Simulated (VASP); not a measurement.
## MnO2: single point with r2SCAN

The system is MnO2.

```
Mn O
1.0
     4.34095    0.00000    0.00000
     0.00000    4.34095    0.00000
     0.00000    0.00000    2.82833
Mn O
2 4
Direct
  0.50000 0.50000 0.50000
  0.00000 0.00000 0.00000
  0.80492 0.19508 0.50000
  0.69508 0.69508 0.00000
  0.19508 0.80492 0.50000
  0.30492 0.30492 0.00000
```

```json
{"Program": "VASP 6.6.1", "Task": "single point", "Functional": "r2SCAN", "Potentials or basis": "VASP PAW PBE potentials, release 64 (Mn_pv, O)", "Cutoff": "520 eV", "k mesh": "6 × 6 × 9", "Occupations": "fermi-dirac, width 0.05 eV", "Spin": "collinear spin, ferromagnetic start", "Starting moments": "[4.0, 4.0, 0.0, 0.0, 0.0, 0.0] μB"}
```

```json
{
  "Pressure": "12.1 GPa",
  "Largest force": "0.177 eV/Å",
  "Band gap on the k mesh": "0.38 eV",
  "Net moment": "6.00 μB per cell",
  "Site moments": "Mn +2.77; O +0.07 μB",
  "Valence electrons inside the program's atomic spheres": "Mn 11.78; O 5.10"
}
```

Forces on the atoms (eV/Å):
```
Mn   0.000  0.000  0.000
Mn   0.000  0.000  0.000
O   -0.125  0.125  0.000
O    0.125  0.125  0.000
O    0.125 -0.125  0.000
O   -0.125 -0.125  0.000
```

Stress tensor (GPa, compression positive):
```
11.18  0.00  0.00
 0.00 11.18  0.00
 0.00  0.00 14.02
```

Levels at points of the mesh, in eV from the valence-band top:
Spin up:
```
           k point  band 24  band 25  band 26  band 27  band 28  band 29  band 30  band 31  band 32  band 33
(0.00, 0.00, 0.00)    -1.44    -1.03    -1.03    -0.51    -0.37     0.38     3.48     3.48     4.22     9.02
(0.50, 0.00, 0.00)    -1.59    -1.44    -1.44    -0.83    -0.83     2.93     2.93     3.24     3.24    11.45
(0.50, 0.50, 0.00)    -2.41    -1.95    -1.95    -0.07    -0.07     2.13     2.13     3.44     3.44    12.69
```
Spin down:
```tsv
k point	band 19	band 20	band 21	band 22	band 23	band 24	band 25	band 26
(0.00, 0.00, 0.00)	-1.44	-0.69	-0.69	0.00	0.98	1.34	1.50	1.50
(0.50, 0.00, 0.00)	-2.70	-2.70	-0.95	-0.95	1.76	1.76	2.16	2.16
(0.50, 0.50, 0.00)	-2.37	-2.37	-1.74	-1.74	1.00	1.00	1.51	1.51
```

Wall time 5.4 min on 1 thread of Intel(R) Xeon(R) Platinum 8375C CPU @ 2.90GHz (Ice Lake) (shared host), peak memory 0.28 GiB.

Caveat: the cell stands under pressure; the PAW data sets were made with another functional, which shifts forces and pressure a little; the run started ferromagnetic, and an antiferromagnetic order may lie lower in energy. A k mesh can miss the band edges.
